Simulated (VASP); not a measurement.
**C: single point with LDA**

System: C, a slab with vacuum.

```
CELL_PARAMETERS angstrom
2.49732 0.00000 0.00000
-1.24866 2.16275 0.00000
0.00000 0.00000 20.58790
ATOMIC_POSITIONS crystal
C 0.00000 0.00000 0.38858
C 0.33333 0.66667 0.41334
C 0.33333 0.66667 0.48762
C 0.66667 0.33333 0.51238
C 0.66667 0.33333 0.58666
C 0.00000 0.00000 0.61142
```

```json
{
 "Program": "VASP 6.6.1",
 "Task": "single point",
 "Functional": "LDA",
 "Potentials or basis": "VASP PAW LDA potentials, release 64 (C)",
 "Cutoff": "520 eV",
 "k mesh": "14 × 14 × 1",
 "Occupations": "fermi-dirac, width 0.02 eV",
 "Spin": "no spin polarisation"
}
```

```yaml
Largest_force: 5.148 eV/Å
Band_gap_on_the_k_mesh: zero (bands 12 and 13 overlap by 0.06 eV)
```

Forces in eV/Å, atoms in the order of the input:
```
C    0.000  0.000  3.838
C    0.000  0.000 -5.148
C    0.000  0.000  1.861
C    0.000  0.000 -1.861
C    0.000  0.000  5.148
C    0.000  0.000 -3.838
```

Levels at points of the mesh, in eV from the Fermi level:
| k point | band 10 | band 11 | band 12 | band 13 | band 14 | band 15 |
| --- | --- | --- | --- | --- | --- | --- |
| (0.00, 0.00, 0.00) | -1.32 | -0.46 | -0.46 | 0.98 | 5.70 | 5.81 |
| (0.50, 0.00, 0.00) | -4.53 | -3.46 | -0.27 | 0.05 | 5.04 | 6.11 |

Run time: 68 s on 1 thread of AMD EPYC 7R13 Processor (Zen 3), with other jobs on the host, peak memory 0.17 GiB.
